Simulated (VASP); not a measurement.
Set up this calculation in VASP 6.6.1, as the native input.

* Task: single point
* Functional: PBE
* Potentials or basis: VASP PAW PBE potentials, release 64 (Ba_sv, O, Na_pv, Sn_d)
* Cutoff: 600 eV
* k mesh: 4 × 4 × 4
* Occupations: fermi-dirac, width 0.1 eV
* Spin: no spin polarisation
* Dipole correction: no
* Further INCAR settings: ALGO = Normal; EDIFF = 1e-06; NBANDS = 50

The structure of Ba2NaSnO6 lies in POSCAR:

```
Ba2NaSnO6
1.0
    0.0000000000      4.2557680000      4.2557680000
    4.2557680000      0.0000000000      4.2557680000
    4.2557680000      4.2557680000      0.0000000000
Ba O Na Sn
2 6 1 1
Direct
    0.2500000000      0.2500000000      0.2500000000
    0.7500000000      0.7500000000      0.7500000000
    0.7744000000      0.2256000000      0.2256000000
    0.2256000000      0.7744000000      0.2256000000
    0.2256000000      0.7744000000      0.7744000000
    0.7744000000      0.2256000000      0.7744000000
    0.2256000000      0.2256000000      0.7744000000
    0.7744000000      0.7744000000      0.2256000000
    0.5000000000      0.5000000000      0.5000000000
    0.0000000000      0.0000000000      0.0000000000
```

One way to write it, as run:

INCAR

```
  PREC = Accurate
  ENCUT = 600
  EDIFF = 1E-6
  ISMEAR = -1
  SIGMA = 0.1
  LREAL = F
  LASPH = T
  NELM = 120
  ALGO = Normal
  ISIF = 2
  LWAVE = F
  LCHARG = T
  GGA = PE
  LELF = T
  LVHAR = T
  NBANDS = 50
  GGA_COMPAT = F
```

KPOINTS

```
Automatic mesh
0
Gamma
  4 4 4
```

Potentials or basis: VASP PAW PBE potentials, release 64 (Ba_sv, O, Na_pv, Sn_d).

The run is started by

```sh
$ cat potpaw_PBE.64/Ba_sv/POTCAR potpaw_PBE.64/O/POTCAR potpaw_PBE.64/Na_pv/POTCAR potpaw_PBE.64/Sn_d/POTCAR > POTCAR
$ mpirun -np 1 vasp_std > vasp.out
```

It gave:

The pressure is 11.4 GPa, the largest force is 3.201 eV/Å and the band gap on the k mesh is zero (an odd number of electrons rules out a gap without spin polarisation).

Caveat: the cell stands under pressure; spin-orbit coupling is left out, which moves the levels of the heavy elements; an odd number of electrons without spin polarisation forces a metal; a magnetic or distorted state may lie lower.

Run time: 97 s on 1 thread of Intel Xeon 8481C, with other jobs on the host, peak memory 0.36 GiB.
